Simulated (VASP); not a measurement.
# GaTc (P-6m2) in VASP: a series of runs, part 2 of 2

VASP 6.6.1. The steps go on from the part before.

### Step 3. Single point, LDA

INCAR reads:

```
SYSTEM = GaTc
PREC     = Accurate       ! precision mode
ENCUT    = 520            ! plane-wave cutoff, eV
EDIFF    = 1E-6           ! SCF threshold, eV
ISMEAR   = -1             ! smearing method
SIGMA    = 0.1            ! smearing width, eV
LREAL    = .False.        ! projectors in reciprocal space
LASPH    = .True.         ! aspherical terms in the spheres
NELM     = 60             ! most SCF steps
ALGO     = Normal         ! electronic algorithm
ISIF     = 2              ! what is computed and relaxed
LWAVE    = .False.        ! write WAVECAR
LCHARG   = .True.         ! write CHGCAR
GGA      = CA             ! functional
LELF     = .True.         ! ELF
LVHAR    = .True.       
NBANDS   = 20             ! bands
```

KPOINTS reads:

```
Automatic mesh
0
Gamma
  14 14 9
  0 0 0
```

POSCAR reads:

```
GaTc
1.0
    2.9541656667      0.0000000000      0.0000000000
   -1.4770828333      2.5583824667      0.0000000000
    0.0000000000      0.0000000000      3.8175490114
Ga Tc
1 1
Direct
    0.6666666667      0.3333333333      0.5000000000
    0.3333333333      0.6666666667      0.0000000000
```

Potentials or basis: VASP PAW LDA potentials, release 64 (Ga_d, Tc_pv).

Started as:

```bash
$ cat potpaw_LDA.64/Ga_d/POTCAR potpaw_LDA.64/Tc_pv/POTCAR > POTCAR
$ mpirun -np 1 vasp_std > vasp.out
```

OUTCAR:

```text
SYSTEM = GaTc
   PREC = Accurate
   ENCUT = 520
   EDIFF = 1E-6
   ISMEAR = -1
   LREAL = .False.
   LASPH = .True.
   NELM = 60
   ISIF = 2
   GGA = CA

 ion  position               nearest neighbor table
   1  0.667  0.333  0.500-   2 2.56   2 2.56   2 2.56   2 2.56   2 2.56   2 2.56
   2  0.333  0.667  0.000-   1 2.56   1 2.56   1 2.56   1 2.56   1 2.56   1 2.56

  LATTYP: Found a hexagonal cell.
 ALAT       =     2.9541656667
 C/A-ratio  =     1.2922596232

  Lattice vectors:

 A1 = (   2.9541656667,   0.0000000000,   0.0000000000)
 A2 = (  -1.4770828333,   2.5583824667,   0.0000000000)
 A3 = (   0.0000000000,   0.0000000000,   3.8175490114)

Analysis of symmetry for initial positions (statically):
=====================================================================
 Subroutine PRICEL returns:
 Original cell was already a primitive cell.

 Routine SETGRP: Setting up the symmetry group for a
 hexagonal supercell.

 Subroutine GETGRP returns: Found 12 space group operations
 (whereof 12 operations were pure point group operations)
 out of a pool of 24 trial point group operations.

The static configuration has the point symmetry D_3h.

Analysis of symmetry for dynamics (positions and initial velocities):
=====================================================================
 Subroutine PRICEL returns:
 Original cell was already a primitive cell.

 Routine SETGRP: Setting up the symmetry group for a
 hexagonal supercell.

 Subroutine GETGRP returns: Found 12 space group operations
 (whereof 12 operations were pure point group operations)
 out of a pool of 24 trial point group operations.

The dynamic configuration has the point symmetry D_3h.

 Subroutine INISYM returns: Found 12 space group operations
 (whereof 12 operations are pure point group operations),
 and found     1 'primitive' translations

----------------------------------------------------------------------------------------

                                     Primitive cell

  volume of cell :      28.8526

  direct lattice vectors                    reciprocal lattice vectors
     2.954165667  0.000000000  0.000000000     0.338505051  0.195435986  0.000000000
    -1.477082833  2.558382467  0.000000000     0.000000000  0.390871972  0.000000000
     0.000000000  0.000000000  3.817549011     0.000000000  0.000000000  0.261948176

  length of vectors
     2.954165667  2.954165625  3.817549011     0.390871967  0.390871972  0.261948176

  position of ions in fractional coordinates (direct lattice)
     0.666666667  0.333333333  0.500000000
     0.333333333  0.666666667  0.000000000

  ion indices of the primitive-cell ions
   primitive index   ion index
                 1           1
                 2           2

----------------------------------------------------------------------------------------

 KPOINTS: Automatic mesh

Automatic generation of k-mesh.
 Grid dimensions read from file:
 generate k-points for:   14   14    9

 Generating k-lattice:

  Cartesian coordinates                     Fractional coordinates (reciprocal lattice)
     0.024178932  0.013959713  0.000000000     0.071428571  0.000000000  0.000000000
     0.000000000  0.027919427  0.000000000     0.000000000  0.071428571  0.000000000
     0.000000000  0.000000000  0.029105353     0.000000000  0.000000000  0.111111111

  Length of vectors
     0.027919426  0.027919427  0.029105353

  Shift w.r.t. Gamma in fractional coordinates (k-lattice)
     0.000000000  0.000000000  0.000000000

 Subroutine IBZKPT returns following result:
 ===========================================

 Found    120 irreducible k-points:

 Following reciprocal coordinates:
            Coordinates               Weight
  0.000000  0.000000  0.000000      1.000000
  0.071429 -0.000000  0.000000      6.000000
  0.142857 -0.000000  0.000000      6.000000
  0.214286 -0.000000  0.000000      6.000000
  0.285714 -0.000000  0.000000      6.000000
  0.357143  0.000000  0.000000      6.000000
[... 16 lines left out ...]
  0.285714  0.285714  0.000000      6.000000
  0.357143  0.285714  0.000000      6.000000
 [... further k-points ...]
   k-points           NKPTS =    120   k-points in BZ     NKDIM =    120   number of bands    NBANDS=     20
   number of dos      NEDOS =    301   number of ions     NIONS =      2
   total plane-waves  NPLWV =  16128
   dimension x,y,z NGX =    24 NGY =   24 NGZ =   28
   dimension x,y,z NGXF=    48 NGYF=   48 NGZF=   56
   ions per type =               1   1
   NGX,Y,Z   is equivalent  to a cutoff of  13.51, 13.51, 12.19 a.u.
   NGXF,Y,Z  is equivalent  to a cutoff of  27.01, 27.01, 24.39 a.u.
 SYSTEM =  GaTc
   PREC   = accura    normal or accurate (medium, high low for compatibility)
   ISTART =      0    job   : 0-new  1-cont  2-samecut
   ICHARG =      2    charge: 1-file 2-atom 10-const
   ISPIN  =      1    spin polarized calculation?
   LNONCOLLINEAR =      F non collinear calculations
   LSORBIT =      F    spin-orbit coupling
   LASPH  =      T    aspherical Exc in radial PAW
   ENCUT  =  520.0 eV  38.22 Ry    6.18 a.u.   5.49  5.49  7.10*2*pi/ulx,y,z
   NELM   =     60;   NELMIN=  2; NELMDL= -5     # of ELM steps
   EDIFF  = 0.1E-05   stopping-criterion for ELM
   LREAL  =      F    real-space projection
   EDIFFG = 0.1E-04   stopping-criterion for IOM
   NSW    =      0    number of steps for IOM
   IBRION =     -1    ionic relax: 0-MD 1-quasi-New 2-CG
   NFREE  =      0    steps in history (QN), initial steepest desc. (CG)
   ISIF   =      2    stress and relaxation
   ISYM   =      2    0-nonsym 1-usesym 2-fastsym
   POTIM  = 0.5000    time-step for ionic-motion
   TEBEG  =    0.0;   TEEND  =   0.0 temperature during run
   PSTRESS=    0.0 pullay stress
   NELECT =      26.0000    total number of electrons
   NUPDOWN=      -1.0000    fix difference up-down
   EMIN   =  10.00;   EMAX   =-10.00  energy-range for DOS
   EFERMI =   0.00;   METHOD = LEGACY
   ISMEAR =    -1;   SIGMA  =   0.10  broadening in eV -4-tet -1-fermi 0-gaus
   EFERMI_NEDOS =   21; number of points for ismear=-14 and -15
   IALGO  =     38    algorithm
   IMIX   =      4    mixing-type and parameters
     AMIX     =   0.40;   BMIX     =  1.00
     AMIX_MAG =   1.60;   BMIX_MAG =  1.00
  volume/ion in A,a.u.               =      14.43        97.35
  Fermi-wavevector in a.u.,A,eV,Ry     =   1.581264  2.988155 34.019938  2.500395
  Thomas-Fermi vector in A             =   2.681366
   LORBIT       =      0    0 simple, 1 ext, 2 COOP (PROOUT), +10 PAW based schemes
   GGA     = CA    functional components
   LHFCALC =     F    Hartree Fock is set to
   AEXX    =    0.0000 exact exchange contribution
   IVDW    =     0    specifies the selected vdW correction
   LEPSILON=     F    determine dielectric tensor
   LRPA    =     F    only Hartree local field effects (RPA)
 non-spin polarized calculation
  energy-cutoff  :      520.00
  volume of cell :       28.85
 maximum number of plane-waves:       812
 NGX is ok and might be reduce to    24
   NGX = 11   NGY = 11   NGZ = 15

 number of electron      26.0000011 magnetization

 Free energy of the ion-electron system (eV)
  ---------------------------------------------------
  ext. energy  EPLUGINS =         0.00000000
  ---------------------------------------------------
  free energy    TOTEN  =       -15.47203048 eV

  energy without entropy =      -15.41796010  energy(sigma->0) =      -15.44499529

 E-fermi :   9.6853     XC(G=0): -13.3615

 val. band max:        9.6837077295   @ k =   0.2143  -0.0000   0.4444
 cond. band min:       9.6938345738   @ k =   0.1429  -0.0000   0.4444
 fundamental gap:      0.0101268443
 Fermi energy:         9.6853412656

 k-point     1 :       0.0000    0.0000    0.0000
  band No.  band energies     occupation
      1     -28.6965      2.00000
      2     -28.4540      2.00000
      3     -28.4540      2.00000
      4      -4.7855      2.00000
      5      -4.7302      2.00000
      6      -4.7302      2.00000
[... 12 lines left out ...]
     19      22.0336      0.00000
     20      25.3135      0.00000
[... 507 lines left out ...]
 k-point    24 :       0.3571    0.2857    0.0000
  band No.  band energies     occupation
      1     -28.8188      2.00000
      2     -28.7459      2.00000
      3     -28.6184      2.00000
      4      -4.7655      2.00000
      5      -4.7153      2.00000
      6      -4.6547      2.00000
[... 12 lines left out ...]
     19      21.7503      0.00000
     20      22.5412      0.00000

 [... further k-points ...]

------------------------ aborting loop because EDIFF is reached ----------------------------------------

  FORCE on cell =-STRESS in cart. coord.  units (eV):
  Direction    XX          YY          ZZ          XY          YZ          ZX
  --------------------------------------------------------------------------------------
  -------------------------------------------------------------------------------------
  Total       -1.4089744     -1.4089744      0.6297648     -0.0000000     -0.0000000      0.0000000
  in kB      -78.2399855    -78.2399826     34.9706776     -0.0000000     -0.0000000      0.0000000
  external PRESSURE =     -40.5030968 kB  Pullay stress =       0.0000000 kB

 VOLUME and BASIS-vectors are now :
 -----------------------------------------------------------------------------
  energy-cutoff  :      520.00
  volume of cell :       28.85
      direct lattice vectors                 reciprocal lattice vectors
     2.954165667  0.000000000  0.000000000     0.338505051  0.195435986  0.000000000
    -1.477082833  2.558382467  0.000000000     0.000000000  0.390871972  0.000000000
     0.000000000  0.000000000  3.817549011     0.000000000  0.000000000  0.261948176

 POSITION                                       TOTAL-FORCE (eV/Angst)
 -----------------------------------------------------------------------------------
      1.47708      0.85279      1.90877         0.000000     -0.000000      0.000000
     -0.00000      1.70559      0.00000        -0.000000      0.000000      0.000000
 -----------------------------------------------------------------------------------
    total drift:                                0.000000      0.000000      0.000000

  FREE ENERGIE OF THE ION-ELECTRON SYSTEM (eV)
  ---------------------------------------------------
  free  energy   TOTEN  =       -15.4720304770 eV

  energy  without entropy=      -15.4179600973  energy(sigma->0) =      -15.44499529
```

Run time: 48 s. Hardware: 1 thread of AMD EPYC 7R43 (Zen 3), shared host; peak memory 0.15 GiB.

What came out:

```
Free energy            : -15.4720 eV
Pressure               : -4.1 GPa
Band gap on the k mesh : zero (bands 13 and 14 overlap by 0.57 eV)
```

Stress tensor (GPa, compression positive):
```
-7.82  0.00  0.00
 0.00 -7.82  0.00
 0.00  0.00  3.50
```

Caveat: the stress differs along the axes, from -8 to 3 GPa.

### Step 4. Single point, LDA

INCAR reads:

```
PREC = Accurate
ENCUT = 520
EDIFF = 1E-6
ISMEAR = -1
SIGMA = 0.1
LREAL = F
LASPH = T
NELM = 100
ALGO = Normal
ISIF = 2
LWAVE = F
LCHARG = F
NBANDS = 20
```

KPOINTS reads:

```
regular mesh
0
Gamma
  14 14 9
```

POSCAR reads:

```
GaTc
1.0
    3.0018135000      0.0000000000      0.0000000000
   -1.5009067500      2.5996467000      0.0000000000
    0.0000000000      0.0000000000      3.6973188209
Ga Tc
1 1
Direct
    0.6666666667      0.3333333333      0.5000000000
    0.3333333333      0.6666666667      0.0000000000
```

Started as:

```bash
$ cat potpaw_LDA.64/Ga_d/POTCAR potpaw_LDA.64/Tc_pv/POTCAR > POTCAR
$ mpirun -np 1 vasp_std > vasp.out
```

Wall time 52 s (1 thread of AMD EPYC 7R43 (Zen 3), shared host); peak memory 0.15 GiB.

It converged, with:

- Free energy: -15.4017 eV
- Pressure: -2.3 GPa
- Band gap on the k mesh: zero (bands 13 and 14 overlap by 0.80 eV)

Stress tensor (GPa, compression positive):
```
-6.64  0.00  0.00
 0.00 -6.64  0.00
 0.00  0.00  6.25
```

Levels at points of the mesh, in eV from the Fermi level:
| k point | band 9 | band 10 | band 11 | band 12 | band 13 | band 14 | band 15 | band 16 | band 17 | band 18 |
| --- | --- | --- | --- | --- | --- | --- | --- | --- | --- | --- |
| (0.00, 0.00, 0.00) | -10.42 | -3.31 | -1.32 | -1.32 | 0.60 | 0.60 | 1.04 | 9.08 | 11.30 | 11.30 |
| (0.50, 0.00, 0.00) | -5.99 | -4.23 | -3.07 | -2.66 | 0.13 | 1.93 | 3.85 | 5.64 | 7.63 | 8.18 |

Caveat: the stress differs along the axes, from -7 to 6 GPa.

### Step 5. Summary

| cell | gap on the mesh (eV) | pressure (GPa) |
| --- | --- | --- |
| a = 2.907, b = 2.907, c = 3.944 Å, angles 90.0, 90.0, 120.0°, 2 atoms | none | -5.6 |
| a = 2.954, b = 2.954, c = 3.818 Å, angles 90.0, 90.0, 120.0°, 2 atoms | none | -4.1 |
| a = 3.002, b = 3.002, c = 3.697 Å, angles 90.0, 90.0, 120.0°, 2 atoms | none | -2.3 |

Alike in all rows: task single point; level LDA; potentials or basis VASP PAW LDA potentials, release 64 (Ga_d, Tc_pv); no spin polarisation; k mesh 14 × 14 × 9; cutoff (eV) 520; smearing fermi-dirac 0.1 eV.

Caveats: the stress differs along the axes, from -8 to -1 GPa (at least some runs); the stress differs along the axes, from -8 to 3 GPa (at least some runs); the stress differs along the axes, from -7 to 6 GPa (at least some runs).

Total energies depend on the potentials used, so only differences within one code and one set of settings carry meaning.

The gap in the log of VASP goes by the Fermi energy; the results here count the filled bands.